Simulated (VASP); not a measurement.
NaH17O9, 27 atoms in the cell. The cell holds a disordered packing, 27 atoms: a = 7.174 Å, b = 7.174 Å, c = 7.174 Å, α = 90.00°, β = 90.00°, γ = 90.00°. 

| Property | Result |
| --- | --- |
| Program | VASP 6.6.1 |
| Task | single point |
| Functional | PBE |
| Dispersion | D3(BJ) |
| Potentials or basis | VASP PAW PBE potentials, release 64 (O, H, Na_pv) |
| Cutoff | 520 eV |
| k mesh | 1 × 1 × 1 |
| Occupations | fermi-dirac, width 0.05 eV |
| Spin | no spin polarisation |
| Dipole correction | no |
| Further INCAR settings | ALGO = Normal; EDIFF = 1e-06; NBANDS = 58 |

Potentials or basis: VASP PAW PBE potentials, release 64 (O, H, Na_pv).

The run is started by

```sh
$ cat potpaw_PBE.64/O/POTCAR potpaw_PBE.64/H/POTCAR potpaw_PBE.64/Na_pv/POTCAR > POTCAR
$ mpirun -np 1 vasp_gam > vasp.out
```

Hardware: 1 thread of Intel Xeon 8481C, on a shared host.

Task: Estimate the wall time of this run.

Result: Wall time 48 s on 1 thread of Intel Xeon 8481C, on a shared host, peak memory 0.4 GiB. Counts: scf iterations 16, k points 1.
